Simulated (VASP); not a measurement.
# CdSnF5 (P1) in VASP: a series of runs, part 2 of 2

VASP 6.6.1.

### Step 3. Single point, PBE

File INCAR:

```
PREC = Accurate ; ENCUT = 520
EDIFF = 1E-6 ; ISMEAR = -1
SIGMA = 0.1 ; LREAL = False
LASPH = True ; NELM = 120
ALGO = Normal ; ISIF = 2
LWAVE = False ; LCHARG = False
GGA = PE ; NBANDS = 40
GGA_COMPAT = False
```

File KPOINTS:

```
regular mesh
0
Gamma
  3 4 3
```

File POSCAR:

```
CdSnF5
1.0
    5.3439000000      0.0626620000      0.0346970000
   -2.6176830000      4.5541970000     -0.0614320000
   -0.0050140000     -3.1027370000      4.8130500000
F Cd Sn
5 1 1
Direct
    0.4413263916      0.2590388961      0.2824869003
    0.0175006944      0.4123910933      0.2317124875
    0.8091765017      0.8255592059      0.2373371887
    0.5832552486      0.7286254328      0.7272265425
    0.1828989334      0.1449988888      0.7332436869
    0.5217927810      0.9967315185      0.4862965410
    0.0031998712      0.9753158790      0.9720772855
```

Potentials or basis: VASP PAW PBE potentials, release 64 (F, Cd, Sn_d).

Started as:

```
$ cat potpaw_PBE.64/F/POTCAR potpaw_PBE.64/Cd/POTCAR potpaw_PBE.64/Sn_d/POTCAR > POTCAR
$ mpirun -np 1 vasp_std > vasp.out
```

OUTCAR:

```text
PREC = Accurate
   ENCUT = 520
   EDIFF = 1E-6
   ISMEAR = -1
   LREAL = False
   LASPH = True
   NELM = 120
   ISIF = 2
   GGA = PE

 ion  position               nearest neighbor table
   1  0.441  0.259  0.282-   7 2.21   6 2.36
   2  0.018  0.412  0.232-   7 2.01   6 2.54
   3  0.809  0.826  0.237-   7 2.09   6 2.31
   4  0.583  0.729  0.727-   7 2.02   6 2.51
   5  0.183  0.145  0.733-   7 1.98   6 2.49
   6  0.522  0.997  0.486-   3 2.31   1 2.36   5 2.49   4 2.51   2 2.54   7 3.76
   7  0.003  0.975  0.972-   5 1.98   2 2.01   4 2.02   3 2.09   1 2.21   6 3.76

  LATTYP: Found a triclinic cell.
 ALAT       =     9.1416591113
 B/A-ratio  =     0.5746506936
 C/A-ratio  =     0.6246343842
 COS(alpha) =     0.0173906527
 COS(beta)  =     0.2935682698
 COS(gamma) =     0.8600398713

  Lattice vectors:

 A1 = (  -7.9615830000,   4.4915350000,  -0.0961290000)
 A2 = (  -2.6176830000,   4.5541970000,  -0.0614320000)
 A3 = (  -2.7212030000,  -1.5141220000,  -4.7863150000)

Analysis of symmetry for initial positions (statically):
=====================================================================
 Subroutine PRICEL returns:
 Original cell was already a primitive cell.

 Routine SETGRP: Setting up the symmetry group for a
 triclinic supercell.

 Subroutine GETGRP returns: Found  1 space group operations
 (whereof  1 operations were pure point group operations)
 out of a pool of  2 trial point group operations.

The static configuration has the point symmetry C_1 .

Analysis of symmetry for dynamics (positions and initial velocities):
=====================================================================
 Subroutine PRICEL returns:
 Original cell was already a primitive cell.

 Routine SETGRP: Setting up the symmetry group for a
 triclinic supercell.

[... 126 lines left out ...]
   IMIX   =      4    mixing-type and parameters
     AMIX     =   0.40;   BMIX     =  1.00
     AMIX_MAG =   1.60;   BMIX_MAG =  1.00
  volume/ion in A,a.u.               =      16.74       112.98
  Fermi-wavevector in a.u.,A,eV,Ry     =   1.316907  2.488594 23.595828  1.734244
  Thomas-Fermi vector in A             =   2.446986
   LORBIT       =      0    0 simple, 1 ext, 2 COOP (PROOUT), +10 PAW based schemes
   GGA     = PE    functional components
   LHFCALC =     F    Hartree Fock is set to
   AEXX    =    0.0000 exact exchange contribution
   IVDW    =     0    specifies the selected vdW correction
   LEPSILON=     F    determine dielectric tensor
   LRPA    =     F    only Hartree local field effects (RPA)
 non-spin polarized calculation
  energy-cutoff  :      520.00
  volume of cell :      117.19
 maximum number of plane-waves:      3173
   NGX = 19   NGY = 19   NGZ = 21

 number of electron      60.9999997 magnetization

 Free energy of the ion-electron system (eV)
  ---------------------------------------------------
  ext. energy  EPLUGINS =         0.00000000
  ---------------------------------------------------
  free energy    TOTEN  =       -27.37601665 eV

  energy without entropy =      -27.31482540  energy(sigma->0) =      -27.34542102

 E-fermi :   1.1782     XC(G=0):  -8.9716

 val. band max:        1.0509340397   @ k =   0.3333  -0.2500   0.3333
 cond. band min:       1.1944850064   @ k =   0.3333   0.5000   0.3333
 fundamental gap:      0.1435509666
 Fermi energy:         1.1781823165

 k-point     1 :       0.0000    0.0000    0.0000
  band No.  band energies     occupation
      1     -22.7279      2.00000
      2     -22.3563      2.00000
      3     -22.1533      2.00000
      4     -21.7414      2.00000
      5     -21.1257      2.00000
      6     -20.2843      2.00000
[... 806 lines left out ...]
     39      11.4412      0.00000
     40      12.6156      0.00000

------------------------ aborting loop because EDIFF is reached ----------------------------------------

  FORCE on cell =-STRESS in cart. coord.  units (eV):
  Direction    XX          YY          ZZ          XY          YZ          ZX
  --------------------------------------------------------------------------------------
  -------------------------------------------------------------------------------------
  Total       -2.9977861     -0.7587353      0.5175030      0.8975667     -0.0157736     -0.7973545
  in kB      -40.9847554    -10.3731825      7.0751331     12.2712403     -0.2156511    -10.9011717
  external PRESSURE =     -14.7609349 kB  Pullay stress =       0.0000000 kB

 VOLUME and BASIS-vectors are now :
 -----------------------------------------------------------------------------
  energy-cutoff  :      520.00
  volume of cell :      117.19
      direct lattice vectors                 reciprocal lattice vectors
     5.343900000  0.062662000  0.034697000     0.185417310  0.107512552  0.069501222
    -2.617683000  4.554197000 -0.061432000    -0.003492214  0.219478892  0.141483627
    -0.005014000 -3.102737000  4.813050000    -0.001381236  0.002026296  0.209073278

 POSITION                                       TOTAL-FORCE (eV/Angst)
 -----------------------------------------------------------------------------------
      1.67891      0.33089      1.35902        -0.140504     -1.293890     -1.394642
     -0.98715      1.16026      1.09052         0.390001      0.647747      0.108843
      2.16192      3.07407      1.11968        -0.572327      0.130737     -0.102301
      1.20590      1.09846      3.47565        -0.628494      0.978813      0.487700
      0.59416     -1.60325      3.52658         0.808003      0.476977     -0.364821
      0.17684      3.06316      2.29744        -0.305996     -0.235661     -0.392653
     -2.54084      1.42588      4.61885         0.449317     -0.704722      1.657875
 -----------------------------------------------------------------------------------
    total drift:                                0.000419      0.001174      0.000566

  FREE ENERGIE OF THE ION-ELECTRON SYSTEM (eV)
  ---------------------------------------------------
  free  energy   TOTEN  =       -27.3760166499 eV

  energy  without entropy=      -27.3148253971  energy(sigma->0) =      -27.34542102
```

OSZICAR:

```text
N       E                     dE             d eps       ncg     rms          rms(c)
DAV:   1     0.735190351360E+03    0.73519E+03   -0.30365E+04  1616   0.184E+03
DAV:   2     0.636555185749E+02   -0.67153E+03   -0.63164E+03  1720   0.562E+02
DAV:   3    -0.290135690200E+02   -0.92669E+02   -0.91462E+02  1752   0.183E+02
DAV:   4    -0.324190272333E+02   -0.34055E+01   -0.33982E+01  1704   0.394E+01
DAV:   5    -0.324995804949E+02   -0.80553E-01   -0.80547E-01  1848   0.610E+00    0.129E+01
DAV:   6    -0.275465567000E+02    0.49530E+01   -0.13614E+01  2400   0.487E+01    0.650E+00
DAV:   7    -0.274979187312E+02    0.48638E-01   -0.19035E+00  1624   0.893E+00    0.382E+00
DAV:   8    -0.273922555258E+02    0.10566E+00   -0.44392E-01  1784   0.470E+00    0.102E+00
DAV:   9    -0.273737992112E+02    0.18456E-01   -0.67376E-02  2112   0.315E+00    0.257E-01
DAV:  10    -0.273752595357E+02   -0.14603E-02   -0.11914E-02  1600   0.744E-01    0.274E-01
DAV:  11    -0.273755822810E+02   -0.32275E-03   -0.28281E-04  1968   0.129E-01    0.169E-01
DAV:  12    -0.273760106901E+02   -0.42841E-03   -0.57743E-04  1688   0.184E-01    0.223E-02
DAV:  13    -0.273760127655E+02   -0.20753E-05   -0.35464E-05  2128   0.545E-02    0.120E-02
DAV:  14    -0.273760150053E+02   -0.22398E-05   -0.54305E-06  1640   0.161E-02    0.546E-03
DAV:  15    -0.273760166419E+02   -0.16366E-05   -0.24735E-06  1408   0.103E-02    0.187E-03
DAV:  16    -0.273760166499E+02   -0.80227E-08   -0.25769E-07  1080   0.499E-03
   1 F= -.27376017E+02 E0= -.27345421E+02  d E =-.611913E-01
```

stdout:

```text
POSCAR found type information on POSCAR F CdSn
 POSCAR found :  3 types and       7 ions
 scaLAPACK will be used
 LDA part: xc-table for (Slater+PW92), standard interpolation
 POSCAR, INCAR and KPOINTS ok, starting setup
 FFT: planning ... GRIDC
 FFT: planning ... GRID_SOFT
 FFT: planning ... GRID
 WAVECAR not read
 entering main loop
```

Wall time 2.3 min (1 thread of Intel Xeon 8259CL, shared host); peak memory 0.3 GiB.

Results:

- Free energy: -27.3760 eV
- Pressure: -1.5 GPa
- Largest force: 1.908 eV/Å
- Band gap on the k mesh: zero (an odd number of electrons rules out a gap without spin polarisation)

Forces on the atoms (eV/Å):
```
F   -0.141 -1.294 -1.395
F    0.390  0.648  0.109
F   -0.572  0.131 -0.102
F   -0.628  0.979  0.488
F    0.808  0.477 -0.365
Cd  -0.306 -0.236 -0.393
Sn   0.449 -0.705  1.658
```

Caveat: the k points lie up to 0.42 Å⁻¹ apart, too coarse for converged energies and pressures of a metal; spin-orbit coupling is left out, which moves the levels of the heavy elements; an odd number of electrons without spin polarisation forces a metal; a magnetic or distorted state may lie lower.

### Step 4. Single point, PBE

File INCAR:

```
ALGO     = Normal         # electronic algorithm
EDIFF    = 1E-6           # SCF threshold, eV
ENCUT    = 520            # plane-wave cutoff, eV
GGA      = PE             # functional
GGA_COMPAT= False        
ISIF     = 2              # what is computed and relaxed
ISMEAR   = -1             # smearing method
LASPH    = True           # aspherical terms in the spheres
LCHARG   = False          # write CHGCAR
LREAL    = False          # projectors in reciprocal space
LWAVE    = False          # write WAVECAR
NBANDS   = 40             # bands
NELM     = 120            # most SCF steps
PREC     = Accurate       # precision mode
SIGMA    = 0.1            # smearing width, eV
```

File KPOINTS:

```
k-points
0
Gamma
  3 4 3
```

File POSCAR:

```
CdSnF5
1.0
    5.3439000000      0.0626620000      0.0346970000
   -2.6176830000      4.5541970000     -0.0614320000
   -0.0050140000     -3.1027370000      4.8130500000
F Cd Sn
5 1 1
Direct
    0.4348213045      0.2442592091      0.2711187993
    0.0271886753      0.4206448492      0.2332850664
    0.8062354724      0.8169660183      0.2362751071
    0.5799649718      0.7306650710      0.7292137360
    0.1901292833      0.1447783191      0.7255948112
    0.5203887255      0.9950478454      0.4867333295
    0.0038600975      0.9790386375      0.9743074283
```

Started as:

```
$ cat potpaw_PBE.64/F/POTCAR potpaw_PBE.64/Cd/POTCAR potpaw_PBE.64/Sn_d/POTCAR > POTCAR
$ mpirun -np 1 vasp_std > vasp.out
```

It took 2.2 min on 1 thread of Intel Xeon 8259CL, shared host; peak memory 0.31 GiB.

It converged, with:

| Item | Value |
| --- | --- |
| Free energy | -27.5662 eV |
| Pressure | -2.2 GPa |
| Largest force | 1.539 eV/Å |
| Band gap on the k mesh | zero (an odd number of electrons rules out a gap without spin polarisation) |

Forces on the atoms (eV/Å):
```
F   -0.063 -1.113 -1.061
F    0.295  0.584  0.122
F   -0.609  0.369 -0.189
F   -0.465  0.991  0.363
F    0.631 -0.032  0.024
Cd  -0.285 -0.263 -0.374
Sn   0.497 -0.536  1.115
```

Stress tensor (GPa, compression positive):
```
-4.28  0.69 -0.43
 0.69 -2.04  0.96
-0.43  0.96 -0.18
```

Levels at points of the mesh, in eV from the Fermi level:
| k point | band 27 | band 28 | band 29 | band 30 | band 31 | band 32 | band 33 | band 34 |
| --- | --- | --- | --- | --- | --- | --- | --- | --- |
| (0.00, 0.00, 0.00) | -3.41 | -3.26 | -3.06 | -2.87 | -1.44 | 2.41 | 4.69 | 6.23 |
| (0.00, 0.50, 0.00) | -3.60 | -3.51 | -3.38 | -2.94 | 0.31 | 1.54 | 4.10 | 5.55 |

Caveat: the k points lie up to 0.42 Å⁻¹ apart, too coarse for converged energies and pressures of a metal; spin-orbit coupling is left out, which moves the levels of the heavy elements; an odd number of electrons without spin polarisation forces a metal; a magnetic or distorted state may lie lower.

### Step 5. Overview

```tsv
cell	gap on the mesh (eV)	pressure (GPa)	largest force (eV/Å)
as given, atomic positions A	none	-0.6	2.30
as given, atomic positions B	none	-1.5	1.91
as given, atomic positions C	none	-2.2	1.54
```

Alike in all rows: task single point; level PBE; potentials or basis VASP PAW PBE potentials, release 64 (F, Cd, Sn_d); no spin polarisation; k mesh 3 × 4 × 3; cutoff (eV) 520; smearing fermi-dirac 0.1 eV.

Caveats: all runs use coarse meshes; spin-orbit coupling is left out, which moves the levels of the heavy elements; an odd number of electrons without spin polarisation forces a metal; a magnetic or distorted state may lie lower.

Absolute energies hang on the potentials; compare differences alone.

The gap in the log of VASP goes by the Fermi energy; the results here count the filled bands.